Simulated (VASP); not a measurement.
Input of a VASP 6.6.1 run:

File INCAR:

```
SYSTEM = Al16N17
ALGO = Normal ; EDIFF = 1E-6
ENCUT = 520 ; GGA = PE
GGA_COMPAT = .False. ; ISIF = 2
ISMEAR = -1 ; ISPIN = 2
LASPH = .True. ; LCHARG = .True.
LELF = .True. ; LORBIT = 11
LREAL = Auto ; LVHAR = .True.
LWAVE = .False. ; MAGMOM = 0 0 0 0 0 0 0 0 0 0.01 0 0 0 0 0 0 0 -0.01 0 0 0 0.17 0.01 0 0.18 0 0 0.01 -0.01 0 0 0 0.47
NBANDS = 92 ; NELM = 200
NUPDOWN = 1.0 ; PREC = Accurate
SIGMA = 0.01
```

File KPOINTS:

```
k-points
0
Gamma
  1 1 1
  0 0 0
```

POSCAR

```
Al16N17
1.0
    6.2595139300      0.0000000600      0.0000000000
   -3.1297570200      5.4208980500      0.0000000000
    0.0000000000      0.0000000000     10.0348065100
Al N
16 17
Direct
    0.3404237569      0.1789478368      0.2476844967
    0.1691089183      0.3426660994      0.4938474892
    0.3297958904      0.1736789682      0.7464869395
    0.1693474955      0.3427623934      0.9990253414
    0.3404505293      0.6776733201      0.2476801120
    0.1782699938      0.8472662550      0.4901663022
    0.3297900079      0.6723295562      0.7464892315
    0.1740351538      0.8451066497      0.9957500416
    0.8356202932      0.1758835789      0.2492946922
    0.6564889199      0.3098165553      0.5079035649
    0.8400115286      0.1781086714      0.7504812367
    0.6682109588      0.3411545362      0.9935514940
    0.8452280027      0.6806750312      0.2308602560
    0.6564671826      0.8629527649      0.5078759610
    0.8363583001      0.6762951297      0.7490546023
    0.6682151563      0.8432348142      0.9935455148
    0.3462732030      0.1834640626      0.4408050116
    0.1704028054      0.3432923793      0.1941327915
    0.3339209436      0.1761791074      0.9381766346
    0.1680788438      0.3421527158      0.6884843263
    0.3462321941      0.6790301063      0.4407961425
    0.1807824045      0.8484824741      0.1866078831
    0.3339262119      0.6739289222      0.9381814179
    0.1650632357      0.8406389399      0.6856670324
    0.8393188106      0.1778258770      0.4414353177
    0.6691644220      0.3421447780      0.1836106155
    0.8379489267      0.1770619814      0.9406298956
    0.6671302240      0.3403618631      0.6973108045
    0.8709133285      0.5830037604      0.4212329352
    0.6691761265      0.8431744921      0.1836225739
    0.8388077433      0.6774978824      0.9413806824
    0.6671177095      0.8429927879      0.6972981485
   -0.1290041969     -0.1956904525      0.4212263581
```

Potentials or basis: VASP PAW PBE potentials, release 64 (Al, N).

Command:

```console
$ cat potpaw_PBE.64/Al/POTCAR potpaw_PBE.64/N/POTCAR > POTCAR
$ mpirun -np 1 vasp_gam > vasp.out
```

Problem. Estimate the pressure.

Solution. 6.7 GPa.

Problem. Predict the largest force.

Solution. 0.122 eV/Å.

Forces in eV/Å, atoms in the order of the input:
```
Al   0.001 -0.001 -0.001
Al  -0.006  0.003 -0.004
Al  -0.002  0.001 -0.004
Al   0.001  0.002  0.001
Al  -0.002  0.001 -0.001
Al   0.004  0.000  0.006
Al  -0.002  0.000 -0.002
Al  -0.003  0.002 -0.005
Al  -0.001  0.003  0.005
Al   0.004  0.010 -0.010
Al   0.001 -0.001  0.003
Al  -0.001  0.003 -0.001
Al  -0.004 -0.003 -0.002
Al   0.014  0.000 -0.009
Al   0.000  0.001 -0.001
Al   0.002  0.003  0.002
N   -0.004 -0.001  0.001
N    0.002  0.001 -0.001
N    0.003 -0.003  0.002
N    0.002 -0.001  0.000
N    0.000 -0.002  0.002
N    0.001 -0.001  0.001
N    0.000  0.002  0.002
N    0.003  0.002 -0.002
N    0.006  0.000  0.000
N    0.000 -0.001  0.005
N   -0.001 -0.001  0.002
N    0.000 -0.004 -0.006
N    0.054 -0.109  0.009
N    0.001 -0.001  0.003
N    0.000 -0.001  0.000
N   -0.002  0.000 -0.007
N   -0.070  0.098  0.011
```

Caveat: the k points lie up to 1.16 Å⁻¹ apart, too coarse for converged energies, forces and pressures; the total moment is fixed, so each spin has its own Fermi level and the state may be an excited one.

The PBE single point behind this (33 atoms in its input) took 3.6 min of wall time on one MPI rank of Intel Xeon 8481C. The host was shared with other jobs.
